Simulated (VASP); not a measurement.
Crystal: Bi2Te5.

```
Bi Te
1.0
     6.48712    0.00000    0.00000
    -3.24356    5.61801    0.00000
     0.00000    0.00000    7.78479
Bi Te
2 5
Direct
  0.33333 0.66667 0.50000
  0.66667 0.33333 0.50000
  0.44554 0.00000 0.00000
  0.00000 0.44554 0.00000
  0.55446 0.55446 0.00000
  0.00000 0.00000 0.69447
  0.00000 0.00000 0.30553
```

The cell was generated, and may not be a known phase.

- Program: VASP 6.6.1
- Task: relaxation of cell and atoms
- Functional: PBE
- Potentials or basis: VASP PAW PBE potentials, release 64 (Bi_d, Te)
- Cutoff: 600 eV
- k mesh: 3 × 3 × 2
- Occupations: gaussian, width 0.2 eV
- Spin: no spin polarisation

At the start: pressure -5.7 GPa; volume 40.53 Å³/atom.

Question: Where does the relaxation end?

Answer: Over 21 steps the energy falls by 348.3 meV/atom and the volume is 33.45 Å³/atom (-17.5 %); space group P-62m (No. 189, to 0.1 Å) before and after.

Step by step:
```
step  energy change (eV)  largest force (eV/Å)  pressure (GPa)  volume (Å³)
   1              0.0000                1.0207           -5.70       283.71
   2             -1.3579                0.5298           -0.08       228.50
   3             -1.3602                0.5403            0.26       226.76
   4             -1.5117                0.5633            0.53       225.50
   5             -1.8676                0.7553            2.16       220.80
   6             -0.7676                1.6237           10.92       207.59
   7             -1.8650                0.8940            3.00       219.20
   8             -1.9358                0.8699            2.63       221.31
   9             -2.0967                0.8756            1.57       227.57
  10             -2.2045                0.5120            0.09       239.86
  11             -2.2095                0.6296            0.37       237.03
  12             -2.2693                0.5055           -0.15       238.12
  13             -2.3415                0.4857           -1.34       241.03
  14             -2.3917                0.3875           -0.78       236.57
  15             -2.4157                0.1883            0.02       231.24
  16             -2.4244                0.1604            0.16       231.16
  17             -2.4301                0.1193            0.39       231.01
  18             -2.4360                0.1014            0.01       233.34
  19             -2.4366                0.0949           -0.12       234.26
  20             -2.4367                0.0920           -0.13       234.43
  21             -2.4379                0.0434           -0.07       234.16
```

Final structure:
```
Bi Te
1.0
     5.60100    0.00000    0.00000
    -2.80050    4.85061    0.00000
     0.00000    0.00000    8.61888
Bi Te
2 5
Cartesian
  0.0000 3.2337 4.3094
  2.8005 1.6169 4.3094
  2.1275 0.0000 0.0000
  -1.0638 1.8425 0.0000
  1.7367 3.0081 0.0000
  0.0000 0.0000 5.7881
  0.0000 0.0000 2.8307
```

Caveat: the k points lie up to 0.43 Å⁻¹ apart in the final cell, too coarse for converged energies and pressures of a metal; the volume moved by over 15 % at a fixed basis, so the end points are rough; the relaxation stopped at a loose force limit of 0.08 eV/Å, so its end isn't a converged minimum.

Cost: the PBE cell relaxation behind this (7 atoms in its input) took 33 min of wall time on one MPI rank of Intel Xeon Platinum 8259CL (Skylake/Cascade Lake). Launch command: `mpirun -np 1 vasp_std > vasp.out`. The host was shared, so the time is rough.
